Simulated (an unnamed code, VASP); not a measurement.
**One calculation of AlGa3Sb4, two programs**

```
Al Ga Sb
1.0
     5.73373    0.00000    0.00000
     0.00000    5.73373    0.00000
     0.00000    0.00000    5.73373
Al Ga Sb
1 3 4
Cartesian
  0.0000 0.0000 0.0000
  2.8669 2.8669 0.0000
  2.8669 0.0000 2.8669
  0.0000 2.8669 2.8669
  4.3331 4.3331 1.4007
  4.3331 1.4007 4.3331
  1.4007 4.3331 4.3331
  1.4007 1.4007 1.4007
```

Alike in both runs: task relaxation of cell and atoms; functional PBE; k mesh 4 × 4 × 4; occupations gaussian, width 0.1 eV; no spin polarisation.

|  | VASP | unnamed code |
| --- | --- | --- |
| version | VASP 6.6.1 | unnamed code |
| potentials or method | VASP PAW PBE potentials, release 64 (Al, Ga_d, Sb), cutoff 600 eV | scalar-relativistic, plane waves, PAW |
| valence electrons in the cell | 62 | 102 |

VASP gave:

```
relaxed volume (Å³/atom)                                        : 30.19
relaxed length of the cell vector where the two differ most in proportion (Å) : 6.228
```

Task: Which values does the unnamed code return?

Result: Relaxed volume (Å³/atom): 29.78; relaxed length of the cell vector where the two differ most in proportion (Å): 6.199.

VASP's potentials hold 62 valence electrons a cell and the unnamed code's 102, so a difference there can come from the potentials and not from the codes.

Spin-orbit coupling is off throughout. Noted on VASP's run: the volume moved by over 15 %.

Time and hardware:

- unnamed code: 13 s of wall time on 4 threads of a virtual AMD Turin (Zen 5), started by `dft run input.yaml --threads 4 --pin off --max-ram 12288MiB --backend cpu --events-out ev --progress --plain --runs-dir out`.

Each run was timed once on a shared host, so it is rough. The unnamed code's time covers its whole relaxation, of 5 steps. The unnamed code was a development build.
